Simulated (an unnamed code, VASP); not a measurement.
## Si5Ge in VASP and in the unnamed code

```xyz
6
Lattice="5.6821 0.0000 0.0000 0.0000 5.6821 0.0000 0.0000 0.0000 4.8641" Properties=species:S:1:pos:R:3 pbc="T T T"
Si    3.9943    1.6878    2.4320
Si    1.6878    3.9943    2.4320
Si    3.9943    3.9943    2.4320
Si    1.6878    1.6878    2.4320
Si    0.0000    0.0000    2.4320
Ge    0.0000    0.0000    0.0000
```

Alike in both runs: functional PBE; k mesh 4 × 4 × 6; occupations gaussian, width 0.1 eV; no spin polarisation.

The unnamed code relaxed the structure, and its values are those at the end. VASP's run is a single point on that final structure, the one shown.

```csv
,VASP,unnamed code
version,VASP 6.6.1,unnamed code
potentials or method,"VASP PAW PBE potentials, release 64 (Si, Ge_d)","scalar-relativistic, plane waves, PAW"
plane-wave cutoff (eV),520,420
valence electrons in the cell,34,34
```

VASP gave:

| Item | Value |
| --- | --- |
| gap on the k mesh at the Fermi level (eV) | none |
| pressure (GPa) | 0.1 |
| rms of the force components (eV/Å) | 0.008 |

Q: Which values does the unnamed code return?

A: gap on the k mesh at the Fermi level (eV): none; pressure (GPa): 0.1; rms of the force components (eV/Å): 0.006.

A gap of «none» marks a metal or a gap that the smearing closes. With one functional, cell and mesh, what is left measures potentials, basis and numerics.

Cost of the runs:

|  | VASP | unnamed code |
| --- | --- | --- |
| wall time | not given | 46 s |
| run on | 1 core | 1 thread |
| processor | virtual AMD Turin | Intel Xeon Platinum 8488C (Sapphire Rapids) |
| launch command | `mpirun -np 1 vasp_std > vasp.out` | `dft run input.yaml --threads 1 --pin off --max-ram 2560MiB --backend cpu --events-out ev --progress --plain --runs-dir out` |

Each run was timed once on a host shared with other jobs, which can slow it. The unnamed code's time covers its whole relaxation, of 11 steps. The unnamed code was a development build. These times show the scale of the cost.
